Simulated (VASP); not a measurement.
# Ba2Co3S2 (R-3m) in VASP: single point with r2SCAN

Aim: the single point of Ba2Co3S2 with r2SCAN.

Everything below comes from runs of VASP 6.6.1. Logs are shortened: lines on timing, memory, paths and dates and some standing lists are left out, and cuts for length are marked.

### 1 The cell of the first run

It takes space group R-3m (No. 166, trigonal). Conventional cell: a = 5.673 Å, b = 5.673 Å, c = 14.581 Å, α = 90.00°, β = 90.00°, γ = 120.00°. Within 3.9 Å of Ba (site symmetry -3m) lie 6 Co at 2.93 Å and 6 S at 3.37 Å. Within 3.7 Å of Ba (site symmetry -3m) lie 6 Co at 2.84 Å and 8 S at 3.22 to 3.66 Å. Within 3.1 Å of Co (site symmetry 2/m) lie 2 S at 2.32 Å and 4 Co at 2.84 Å and 4 Ba at 2.84 to 2.93 Å. Within 3.4 Å of S (site symmetry 3m) lie 3 Co at 2.32 Å and 4 Ba at 3.22 to 3.37 Å.

### 2 Single point, r2SCAN

Input file POSCAR:

```
Ba2Co3S2
1.0
    0.0000000000     -3.2414050000      4.6557740000
    2.7455580000     -1.7229540000     -4.6557740000
    3.1153440000      1.7229540000      4.6557740000
Ba Co S
2 3 2
Direct
    0.0000000000      0.0000000000      0.0000000000
    0.5000000000      0.5000000000      0.5000000000
    0.0000000000      0.5000000000      0.5000000000
    0.5000000000      0.0000000000      0.5000000000
    0.0000000000      0.0000000000      0.5000000000
    0.7210000000      0.2790000000      0.8370000000
    0.2790000000      0.7210000000      0.1630000000
```

Input file INCAR.step1:

```
SYSTEM = Ba2Co3S2
PREC = Accurate
ENCUT = 520
ISMEAR = -1
SIGMA = 0.1
LREAL = .FALSE.
LASPH = .TRUE.
NELM = 60
NBANDS = 38
GGA = PE
ALGO = Normal
EDIFF = 1E-4
LWAVE = .TRUE.
LCHARG = .FALSE.
```

Input file INCAR.step2:

```
SYSTEM = Ba2Co3S2
PREC = Accurate
ENCUT = 520
EDIFF = 1E-6
ISMEAR = -1
SIGMA = 0.1
LREAL = .FALSE.
LASPH = .TRUE.
NELM = 60
ALGO = Normal
ISIF = 2
LWAVE = .FALSE.
LCHARG = .FALSE.
METAGGA = R2SCAN
LMIXTAU = .TRUE.
NBANDS = 38
ISTART = 1
```

Input file KPOINTS:

```
Automatic mesh
0
G
  7 7 7
  0 0 0
```

Potentials or basis: VASP PAW PBE potentials, release 64 (Ba_sv, Co, S).

On the command line:

```console
> cat potpaw_PBE.64/Ba_sv/POTCAR potpaw_PBE.64/Co/POTCAR potpaw_PBE.64/S/POTCAR > POTCAR
> cp INCAR.step1 INCAR
> mpirun -np 1 vasp_std > vasp.out
> cp INCAR.step2 INCAR
> mpirun -np 1 vasp_std > vasp.out
```

OUTCAR:

```text
SYSTEM = Ba2Co3S2
   PREC = Accurate
   ENCUT = 520
   EDIFF = 1E-6
   ISMEAR = -1
   LREAL = .FALSE.
   LASPH = .TRUE.
   NELM = 60
   ISIF = 2
   METAGGA = R2SCAN
   ISTART = 1

 ion  position               nearest neighbor table
   1  0.000  0.000  0.000-   5 2.93   5 2.93   3 2.93   3 2.93   4 2.93   4 2.93   6 3.37   7 3.37
                             7 3.37   6 3.37   6 3.37   7 3.37   2 4.08   2 4.08   2 4.08   2 4.08
   2  0.500  0.500  0.500-   4 2.84   4 2.84   3 2.84   3 2.84   5 2.84   5 2.84   6 3.22   7 3.22
                             6 3.66   7 3.66   6 3.66   7 3.66   6 3.66   7 3.66   1 4.08   1 4.08
   3  0.000  0.500  0.500-   6 2.32   7 2.32   5 2.84   5 2.84   2 2.84   2 2.84   4 2.84   4 2.84
                             1 2.93   1 2.93
   4  0.500  0.000  0.500-   6 2.32   7 2.32   2 2.84   2 2.84   5 2.84   5 2.84   3 2.84   3 2.84
                             1 2.93   1 2.93
   5  0.000  0.000  0.500-   6 2.32   7 2.32   3 2.84   3 2.84   4 2.84   4 2.84   2 2.84   2 2.84
                             1 2.93   1 2.93
   6  0.721  0.279  0.837-   4 2.32   5 2.32   3 2.32   2 3.22   1 3.37   1 3.37   1 3.37   2 3.66
                             2 3.66   2 3.66
   7  0.279  0.721  0.163-   4 2.32   5 2.32   3 2.32   2 3.22   1 3.37   1 3.37   1 3.37   2 3.66
                             2 3.66   2 3.66

  LATTYP: Found a trigonal (rhomboedric) cell.
 ALAT       =     5.8609020000
 COS(alpha) =     0.5315464153

  Lattice vectors:

 A1 = (   5.8609020000,   0.0000000000,   0.0000000000)
 A2 = (   3.1153440000,   4.9643590000,   0.0000000000)
 A3 = (   3.1153440000,   1.7229540000,   4.6557740000)

Analysis of symmetry for initial positions (statically):
=====================================================================
 Subroutine PRICEL returns:
 Original cell was already a primitive cell.

 Routine SETGRP: Setting up the symmetry group for a
 trigonal (rhombohedral) supercell.

 Subroutine GETGRP returns: Found 12 space group operations
 (whereof 12 operations were pure point group operations)
 out of a pool of 12 trial point group operations.

The static configuration has the point symmetry D_3d.

Analysis of symmetry for dynamics (positions and initial velocities):
=====================================================================
 Subroutine PRICEL returns:
 Original cell was already a primitive cell.

 Routine SETGRP: Setting up the symmetry group for a
 trigonal (rhombohedral) supercell.

 Subroutine GETGRP returns: Found 12 space group operations
 (whereof 12 operations were pure point group operations)
 out of a pool of 12 trial point group operations.

The dynamic configuration has the point symmetry D_3d.

 Subroutine INISYM returns: Found 12 space group operations
 (whereof 12 operations are pure point group operations),
 and found     1 'primitive' translations
[... 115 lines left out ...]
   PSTRESS=    0.0 pullay stress
   NELECT =      59.0000    total number of electrons
   NUPDOWN=      -1.0000    fix difference up-down
   EMIN   =  10.00;   EMAX   =-10.00  energy-range for DOS
   EFERMI =   0.00;   METHOD = LEGACY
   ISMEAR =    -1;   SIGMA  =   0.10  broadening in eV -4-tet -1-fermi 0-gaus
   EFERMI_NEDOS =   21; number of points for ismear=-14 and -15
   IALGO  =     38    algorithm
   IMIX   =      4    mixing-type and parameters
     AMIX     =   0.40;   BMIX     =  1.00
     AMIX_MAG =   1.60;   BMIX_MAG =  1.00
  volume/ion in A,a.u.               =      19.35       130.59
  Fermi-wavevector in a.u.,A,eV,Ry     =   1.240944  2.345045 20.952197  1.539943
  Thomas-Fermi vector in A             =   2.375363
   LORBIT       =      0    0 simple, 1 ext, 2 COOP (PROOUT), +10 PAW based schemes
   METAGGA = R2SCAN    functional components
   LHFCALC =     F    Hartree Fock is set to
   AEXX    =    0.0000 exact exchange contribution
   IVDW    =     0    specifies the selected vdW correction
   LEPSILON=     F    determine dielectric tensor
   LRPA    =     F    only Hartree local field effects (RPA)
 non-spin polarized calculation
  energy-cutoff  :      520.00
  volume of cell :      135.46
 maximum number of plane-waves:      3667
 NGX is ok and might be reduce to    42
   NGX = 21   NGY = 21   NGZ = 21

 number of electron      58.9999985 magnetization

 Free energy of the ion-electron system (eV)
  ---------------------------------------------------
  ext. energy  EPLUGINS =         0.00000000
  ---------------------------------------------------
  free energy    TOTEN  =      -110.47799129 eV

  energy without entropy =     -110.31501150  energy(sigma->0) =     -110.39650139

 E-fermi :   5.9780     XC(G=0): -11.2997

 val. band max:        5.9772538173   @ k =   0.2857   0.1429   0.1429
 cond. band min:       5.9905571458   @ k =  -0.2857   0.1429   0.0000
 fundamental gap:      0.0133033286
 Fermi energy:         5.9780089763

 k-point     1 :       0.0000    0.0000    0.0000
  band No.  band energies     occupation
      1     -22.2558      2.00000
      2     -22.0951      2.00000
      3      -8.4951      2.00000
      4      -7.7359      2.00000
      5      -7.5192      2.00000
      6      -7.5083      2.00000
[... 973 lines left out ...]
     37       9.7052      0.00000
     38      10.2450      0.00000

 [... further k-points ...]

------------------------ aborting loop because EDIFF is reached ----------------------------------------

  FORCE on cell =-STRESS in cart. coord.  units (eV):
  Direction    XX          YY          ZZ          XY          YZ          ZX
  --------------------------------------------------------------------------------------
  -------------------------------------------------------------------------------------
  Total        1.9101623      0.4944540      0.1729978      1.1279787      0.4343196      0.7853100
  in kB       22.5923452      5.8481293      2.0461221     13.3411101      5.1368931      9.2882139
  external PRESSURE =      10.1621989 kB  Pullay stress =       0.0000000 kB

 VOLUME and BASIS-vectors are now :
 -----------------------------------------------------------------------------
  energy-cutoff  :      520.00
  volume of cell :      135.46
      direct lattice vectors                 reciprocal lattice vectors
     0.000000000 -3.241405000  4.655774000     0.000000000 -0.201435875  0.074545016
     2.745558000 -1.722954000 -4.655774000     0.170622201 -0.107072605 -0.074545216
     3.115344000  1.722954000  4.655774000     0.170622201  0.094363270  0.065696826

 POSITION                                       TOTAL-FORCE (eV/Angst)
 -----------------------------------------------------------------------------------
      0.00000      0.00000      0.00000         0.000000      0.000000      0.000000
      2.93045     -1.62070      2.32789        -0.000000      0.000000      0.000000
      2.93045      0.00000      0.00000         0.000000      0.000000      0.000000
      1.55767     -0.75923      4.65577        -0.000000     -0.000000      0.000000
      1.55767      0.86148      2.32789         0.000000      0.000000      0.000000
      3.37355     -1.37564      5.95473        -1.931602     -1.068282     -0.743749
      2.48735     -1.86576     -1.29896         1.931602      1.068282      0.743749
 -----------------------------------------------------------------------------------
    total drift:                                0.000000      0.000000     -0.000000

  FREE ENERGIE OF THE ION-ELECTRON SYSTEM (eV)
  ---------------------------------------------------
  free  energy   TOTEN  =      -110.4779912895 eV

  energy  without entropy=     -110.3150114983  energy(sigma->0) =     -110.39650139
```

OUTCAR.step1:

```text
SYSTEM = Ba2Co3S2
   PREC = Accurate
   ENCUT = 520
   ISMEAR = -1
   LREAL = .FALSE.
   LASPH = .TRUE.
   NELM = 60
[... 1231 lines left out ...]
      1.55767      0.86148      2.32789         0.000000     -0.000000      0.000000
      3.37355     -1.37564      5.95473        -1.789869     -0.989896     -0.689176
      2.48735     -1.86576     -1.29896         1.789869      0.989896      0.689176
 -----------------------------------------------------------------------------------
    total drift:                                0.000000      0.000000     -0.000000

  FREE ENERGIE OF THE ION-ELECTRON SYSTEM (eV)
  ---------------------------------------------------
  free  energy   TOTEN  =       -35.2652436503 eV

  energy  without entropy=      -35.0348756540  energy(sigma->0) =      -35.15005965
```

Run time: 17 min. Hardware: 1 thread of Intel Xeon Platinum 8259CL at 2.50GHz (Skylake/Cascade Lake), shared host; peak memory 0.45 GiB.

Results:

```
Free energy            : -110.4780 eV
Pressure               : 1.0 GPa
Largest force          : 2.329 eV/Å
Band gap on the k mesh : zero (an odd number of electrons rules out a gap without spin polarisation)
```

Forces on the atoms (eV/Å):
```
Ba   0.000  0.000  0.000
Ba   0.000  0.000  0.000
Co   0.000  0.000  0.000
Co   0.000  0.000  0.000
Co   0.000  0.000  0.000
S   -1.932 -1.068 -0.744
S    1.932  1.068  0.744
```

Caveat: the PAW data sets were made with another functional, which shifts forces and pressure a little; spin-orbit coupling is left out, which moves the levels of the heavy elements; the run has no spin polarisation. With open d or f shells a metallic result of r2SCAN can be an artefact of self-interaction; +U or a hybrid may open a gap.
